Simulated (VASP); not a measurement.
# CmAs (Fm-3m) in VASP: further runs

Runs on CmAs. Level: PBE. Tasks: single point.

Everything below comes from runs of VASP 6.6.1. Logs are shortened: lines on timing, memory, paths and dates and some standing lists are left out, and cuts for length are marked.

## 1. The cell of the first run

The structure is cubic, space group Fm-3m (No. 225). The conventional cell has a = 5.901 Å, b = 5.901 Å, c = 5.901 Å, α = 90.00°, β = 90.00°, γ = 90.00°. Cm (site symmetry m-3m) has 6 As at 2.95 Å within 3.9 Å. As (site symmetry m-3m) has 6 Cm at 2.95 Å within 3.9 Å.

## 2. Single point, PBE, collinear spin

The input, INCAR:

```
PREC     = Accurate       # precision mode
ENCUT    = 340            # plane-wave cutoff, eV
EDIFF    = 1E-6           # SCF threshold, eV
ISMEAR   = 0              # smearing method
SIGMA    = 0.05           # smearing width, eV
LREAL    = F              # projectors in reciprocal space
LASPH    = T              # aspherical terms in the spheres
NELM     = 100            # most SCF steps
ALGO     = Normal         # electronic algorithm
ISIF     = 2              # what is computed and relaxed
LWAVE    = F              # write WAVECAR
LCHARG   = F              # write CHGCAR
ISPIN    = 2              # spin polarisation
MAGMOM   = 7 0            # initial moments
LORBIT   = 11             # projections on sites
LMAXMIX  = 6              # l up to which the mixer works
GGA      = PE             # functional
NBANDS   = 22             # bands
ADDGRID  = F
```

The input, KPOINTS:

```
regular mesh
0
Gamma
  3 3 3
```

The input, POSCAR:

```
CmAs
1.0
    0.0000000000      2.9505000000      2.9505000000
    2.9505000000      0.0000000000      2.9505000000
    2.9505000000      2.9505000000      0.0000000000
Cm As
1 1
Direct
    0.5000000000      0.5000000000      0.5000000000
    0.0000000000      0.0000000000      0.0000000000
```

Potentials or basis: VASP PAW PBE potentials, release 64 (Cm, As).

Run with:

```
cat potpaw_PBE.64/Cm/POTCAR potpaw_PBE.64/As/POTCAR > POTCAR
mpirun -np 1 vasp_std > vasp.out
```

OUTCAR:

```text
PREC = Accurate
   ENCUT = 340
   EDIFF = 1E-6
   ISMEAR = 0
   LREAL = F
   LASPH = T
   NELM = 100
   ISIF = 2
   ISPIN = 2
   LORBIT = 11
   GGA = PE

 Found      4 irreducible k-points:

 Following reciprocal coordinates:
            Coordinates               Weight
  0.000000  0.000000  0.000000      1.000000
  0.333333  0.000000  0.000000      8.000000
  0.333333  0.333333  0.000000      6.000000
 -0.333333  0.333333  0.000000     12.000000
   k-points           NKPTS =      4   k-points in BZ     NKDIM =      4   number of bands    NBANDS=     22
   number of dos      NEDOS =    301   number of ions     NIONS =      2
   total plane-waves  NPLWV =  21952
   dimension x,y,z NGX =    28 NGY =   28 NGZ =   28
   dimension x,y,z NGXF=    56 NGYF=   56 NGZF=   56
   ions per type =               1   1
   NGX,Y,Z   is equivalent  to a cutoff of  11.16, 11.16, 11.16 a.u.
   NGXF,Y,Z  is equivalent  to a cutoff of  22.31, 22.31, 22.31 a.u.
 SYSTEM =  unknown system
   PREC   = accura    normal or accurate (medium, high low for compatibility)
   ISTART =      0    job   : 0-new  1-cont  2-samecut
   ICHARG =      2    charge: 1-file 2-atom 10-const
   ISPIN  =      2    spin polarized calculation?
   LNONCOLLINEAR =      F non collinear calculations
   LSORBIT =      F    spin-orbit coupling
   LASPH  =      T    aspherical Exc in radial PAW
   ENCUT  =  340.0 eV  24.99 Ry    5.00 a.u.   6.27  6.27  6.27*2*pi/ulx,y,z
   NELM   =    100;   NELMIN=  2; NELMDL= -5     # of ELM steps
   EDIFF  = 0.1E-05   stopping-criterion for ELM
   LREAL  =      F    real-space projection
   EDIFFG = 0.1E-04   stopping-criterion for IOM
   NSW    =      0    number of steps for IOM
   IBRION =     -1    ionic relax: 0-MD 1-quasi-New 2-CG
   NFREE  =      0    steps in history (QN), initial steepest desc. (CG)
   ISIF   =      2    stress and relaxation
   ISYM   =      2    0-nonsym 1-usesym 2-fastsym
   POTIM  = 0.5000    time-step for ionic-motion
   TEBEG  =    0.0;   TEEND  =   0.0 temperature during run
   PSTRESS=    0.0 pullay stress
   NELECT =      23.0000    total number of electrons
   NUPDOWN=      -1.0000    fix difference up-down
   EMIN   =  10.00;   EMAX   =-10.00  energy-range for DOS
   EFERMI =   0.00;   METHOD = LEGACY
   ISMEAR =     0;   SIGMA  =   0.05  broadening in eV -4-tet -1-fermi 0-gaus
   EFERMI_NEDOS =   21; number of points for ismear=-14 and -15
   IALGO  =     38    algorithm
   IMIX   =      4    mixing-type and parameters
     AMIX     =   0.40;   BMIX     =  1.00
     AMIX_MAG =   1.60;   BMIX_MAG =  1.00
  volume/ion in A,a.u.               =      25.69       173.33
  Fermi-wavevector in a.u.,A,eV,Ry     =   1.252406  2.366704 21.341023  1.568521
  Thomas-Fermi vector in A             =   2.386308
   LORBIT       =     11    0 simple, 1 ext, 2 COOP (PROOUT), +10 PAW based schemes
   GGA     = PE    functional components
   LHFCALC =     F    Hartree Fock is set to
   AEXX    =    0.0000 exact exchange contribution
   IVDW    =     0    specifies the selected vdW correction
   LEPSILON=     F    determine dielectric tensor
   LRPA    =     F    only Hartree local field effects (RPA)
 spin polarized calculation
 Gauss-broadening in eV      SIGMA  =   0.05
  energy-cutoff  :      340.00
  volume of cell :       51.37
 maximum number of plane-waves:       751
 NGX is ok and might be reduce to    28
   NGX = 13   NGY = 13   NGZ = 13

 number of electron      22.9999998 magnetization       7.0000134

 Free energy of the ion-electron system (eV)
  ---------------------------------------------------
  ext. energy  EPLUGINS =         0.00000000
  ---------------------------------------------------
  free energy    TOTEN  =       -24.91788910 eV

  energy without entropy =      -24.91289573  energy(sigma->0) =      -24.91539241

 E-fermi :   7.4067     XC(G=0): -10.5247

 val. band max:        7.3828456355   @ k =   0.3333   0.3333   0.0000
 cond. band min:       7.6697430365   @ k =   0.3333   0.3333   0.0000
 fundamental gap:      0.2868974010
 Fermi energy:         7.4066923524

 spin component 1

 k-point     1 :       0.0000    0.0000    0.0000
  band No.  band energies     occupation
      1     -44.3139      1.00000
      2     -14.0539      1.00000
      3     -14.0539      1.00000
      4     -14.0539      1.00000
      5      -3.6885      1.00000
      6       4.4801      1.00000
      7       4.4801      1.00000
      8       4.4801      1.00000
      9       4.8112      1.00000
     10       5.0556      1.00000
     11       5.0556      1.00000
     12       5.0556      1.00000
     13       8.4605      0.00000
     14       8.4605      0.00000
     15       8.4605      0.00000
     16       8.6654      0.00000
     17       8.6654      0.00000
     18       8.6654      0.00000
     19       9.5205      0.00000
     20       9.5205      0.00000
     21       9.9403      0.00000
     22      15.1923      0.00000

 k-point     2 :       0.3333    0.0000    0.0000
  band No.  band energies     occupation
      1     -44.3098      1.00000
      2     -14.3094      1.00000
      3     -14.0735      1.00000
      4     -14.0735      1.00000
      5      -2.4630      1.00000
      6       3.3335      1.00000
      7       4.6650      1.00000
      8       4.6650      1.00000
      9       4.8745      1.00000
     10       4.9152      1.00000
     11       4.9152      1.00000
     12       5.0615      1.00000
     13       5.2486      1.00000
     14       5.7979      1.00000
     15       5.7979      1.00000
     16       9.8280      0.00000
     17      10.3278      0.00000
     18      10.3278      0.00000
     19      13.5680      0.00000
     20      14.2065      0.00000
     21      14.2065      0.00000
     22      16.4444      0.00000

 k-point     3 :       0.3333    0.3333    0.0000
  band No.  band energies     occupation
      1     -44.3081      1.00000
      2     -14.2649      1.00000
      3     -14.1340      1.00000
      4     -14.1340      1.00000
      5      -2.7216      1.00000
      6       4.1657      1.00000
      7       4.5842      1.00000
      8       4.5842      1.00000
      9       4.9258      1.00000
     10       4.9374      1.00000
     11       4.9508      1.00000
     12       4.9508      1.00000
     13       5.0998      1.00000
     14       6.8837      1.00000
     15       7.3828      0.75000
     16       7.3828      0.75000
     17      10.4554      0.00000
     18      11.0653      0.00000
     19      12.2031      0.00000
     20      12.2031      0.00000
     21      14.3750      0.00000
     22      17.9224      0.00000

 k-point     4 :      -0.3333    0.3333    0.0000
  band No.  band energies     occupation
      1     -44.3067      1.00000
      2     -14.2708      1.00000
      3     -14.2440      1.00000
      4     -14.1141      1.00000
      5      -2.2660      1.00000
      6       3.7540      1.00000
      7       4.6898      1.00000
      8       4.8373      1.00000
      9       4.8966      1.00000
     10       4.9612      1.00000
     11       4.9726      1.00000
     12       4.9763      1.00000
     13       5.0328      1.00000
     14       5.3369      1.00000
     15       5.9430      1.00000
     16       9.3523      0.00000
     17      11.1918      0.00000
     18      11.7170      0.00000
     19      11.8808      0.00000
     20      14.2733      0.00000
     21      14.5986      0.00000
     22      16.6797      0.00000
 Fermi energy:         7.4066923524

 spin component 2

 k-point     1 :       0.0000    0.0000    0.0000
  band No.  band energies     occupation
      1     -40.6214      1.00000
      2     -11.3368      1.00000
      3     -11.3368      1.00000
      4     -11.3368      1.00000
      5      -3.6304      1.00000
      6       6.7383      1.00000
      7       6.7383      1.00000
      8       6.7383      1.00000
      9       8.4961      0.00000
     10       8.9780      0.00000
     11       8.9780      0.00000
     12       8.9780      0.00000
     13       9.5162      0.00000
     14       9.5162      0.00000
     15       9.5162      0.00000
     16      10.2866      0.00000
     17      10.2866      0.00000
     18      10.2866      0.00000
     19      10.5587      0.00000
     20      10.5587      0.00000
     21      10.6401      0.00000
     22      16.1898      0.00000

 k-point     2 :       0.3333    0.0000    0.0000
  band No.  band energies     occupation
      1     -40.6156      1.00000
      2     -11.7132      1.00000
      3     -11.3594      1.00000
      4     -11.3594      1.00000
      5      -2.3620      1.00000
      6       3.8687      1.00000
      7       5.6827      1.00000
      8       5.6827      1.00000
      9       8.3711      0.00000
     10       8.6392      0.00000
     11       8.6392      0.00000
     12       8.8879      0.00000
     13       8.8879      0.00000
     14       8.9374      0.00000
     15       8.9886      0.00000
     16      11.1389      0.00000
     17      11.6413      0.00000
     18      11.6413      0.00000
     19      14.3672      0.00000
     20      15.1181      0.00000
     21      15.1181      0.00000
     22      17.3857      0.00000

 k-point     3 :       0.3333    0.3333    0.0000
  band No.  band energies     occupation
      1     -40.6135      1.00000
      2     -11.6322      1.00000
      3     -11.4442      1.00000
      4     -11.4442      1.00000
      5      -2.7089      1.00000
      6       4.6483      1.00000
      7       6.4908      1.00000
      8       6.4908      1.00000
      9       7.6697      0.00000
     10       8.7419      0.00000
     11       8.7537      0.00000
     12       8.7537      0.00000
     13       8.7614      0.00000
     14       8.9602      0.00000
     15       9.5779      0.00000
     16       9.5779      0.00000
     17      11.6001      0.00000
     18      12.0119      0.00000
     19      13.6426      0.00000
     20      13.6426      0.00000
     21      15.5289      0.00000
     22      18.6573      0.00000

 k-point     4 :      -0.3333    0.3333    0.0000
  band No.  band energies     occupation
      1     -40.6116      1.00000
      2     -11.6493      1.00000
      3     -11.5931      1.00000
      4     -11.4140      1.00000
      5      -2.2570      1.00000
      6       4.2702      1.00000
      7       5.6425      1.00000
      8       5.7450      1.00000
      9       8.4073      0.00000
     10       8.6083      0.00000
     11       8.6597      0.00000
     12       8.7926      0.00000
     13       8.8016      0.00000
     14       8.9182      0.00000
     15       9.0383      0.00000
     16      10.6700      0.00000
     17      12.6735      0.00000
     18      12.8451      0.00000
     19      13.0246      0.00000
     20      15.4073      0.00000
     21      15.5851      0.00000
     22      17.6869      0.00000

------------------------ aborting loop because EDIFF is reached ----------------------------------------

  FORCE on cell =-STRESS in cart. coord.  units (eV):
  Direction    XX          YY          ZZ          XY          YZ          ZX
  --------------------------------------------------------------------------------------
  -------------------------------------------------------------------------------------
  Total        0.1344770      0.1344770      0.1344770      0.0000000      0.0000000      0.0000000
  in kB        4.1941286      4.1941286      4.1941286      0.0000000      0.0000000      0.0000000
  external PRESSURE =       4.1941286 kB  Pullay stress =       0.0000000 kB

 VOLUME and BASIS-vectors are now :
 -----------------------------------------------------------------------------
  energy-cutoff  :      340.00
  volume of cell :       51.37
      direct lattice vectors                 reciprocal lattice vectors
     0.000000000  2.950500000  2.950500000    -0.169462803  0.169462803  0.169462803
     2.950500000  0.000000000  2.950500000     0.169462803 -0.169462803  0.169462803
     2.950500000  2.950500000  0.000000000     0.169462803  0.169462803 -0.169462803

 POSITION                                       TOTAL-FORCE (eV/Angst)
 -----------------------------------------------------------------------------------
      2.95050      2.95050      2.95050         0.000000      0.000000      0.000000
      0.00000      0.00000      0.00000        -0.000000     -0.000000     -0.000000
 -----------------------------------------------------------------------------------
    total drift:                                0.000000      0.000000      0.000000

  FREE ENERGIE OF THE ION-ELECTRON SYSTEM (eV)
  ---------------------------------------------------
  free  energy   TOTEN  =       -24.9178891032 eV

  energy  without entropy=      -24.9128957261  energy(sigma->0) =      -24.91539241

 total charge

# of ion       s       p       d       f       tot
--------------------------------------------------
    1        2.148   6.276   0.738   6.997  16.160
    2        1.205   1.645   0.019   0.000   2.868
--------------------------------------------------
tot          3.353   7.921   0.757   6.997  19.028

 magnetization (x)

# of ion       s       p       d       f       tot
--------------------------------------------------
    1        0.017  -0.103   0.202   6.615   6.730
    2       -0.013  -0.111   0.012   0.000  -0.113
--------------------------------------------------
tot          0.004  -0.215   0.214   6.615   6.617
```

Run time: 39 s. Hardware: 1 thread of AMD EPYC 7R13 (Zen 3), shared host; peak memory 0.15 GiB.

No test shows these settings to be converged.

What came out:

| Property | Result |
| --- | --- |
| Free energy | -24.9179 eV |
| Pressure | 0.4 GPa |
| Band gap on the k mesh | zero (filled and empty bands overlap) |
| Net moment | 7.00 μB per cell |
| Site moments | Cm +6.73; As -0.11 μB |
| Valence electrons inside the program's atomic spheres | Cm 16.16; As 2.87 |

Caveat: the k points lie up to 0.61 Å⁻¹ apart, too coarse for converged energies and pressures of a metal; the magnetic or orbital state may not be the lowest; spin-orbit coupling is left out, which moves the levels of the heavy elements.

## 3. Single point, PBE, collinear spin

INCAR: that of step 2 with these lines changed.

```diff
@@ -1,3 +1,3 @@
 PREC     = Accurate       # precision mode
-ENCUT    = 340            # plane-wave cutoff, eV
+ENCUT    = 400            # plane-wave cutoff, eV
 EDIFF    = 1E-6           # SCF threshold, eV
```

KPOINTS is that of step 2.

POSCAR is that of step 2.

Potentials or basis: VASP PAW PBE potentials, release 64 (Cm, As).

Run with:

```
cat potpaw_PBE.64/Cm/POTCAR potpaw_PBE.64/As/POTCAR > POTCAR
mpirun -np 1 vasp_std > vasp.out
```

Wall time 38 s (1 thread of AMD EPYC 7R13 (Zen 3), shared host); peak memory 0.15 GiB.

These settings weren't tested for convergence.

What came out:

| Quantity | Value |
| --- | --- |
| Free energy | -24.9203 eV |
| Pressure | 0.6 GPa |
| Band gap on the k mesh | zero (filled and empty bands overlap) |
| Net moment | 7.00 μB per cell |
| Site moments | Cm +6.73; As -0.11 μB |
| Valence electrons inside the program's atomic spheres | Cm 16.16; As 2.87 |

Caveat: the k points lie up to 0.61 Å⁻¹ apart, too coarse for converged energies and pressures of a metal; the magnetic or orbital state may not be the lowest; spin-orbit coupling is left out, which moves the levels of the heavy elements.

The gap in the log of VASP goes by the Fermi energy; the results here count the filled bands.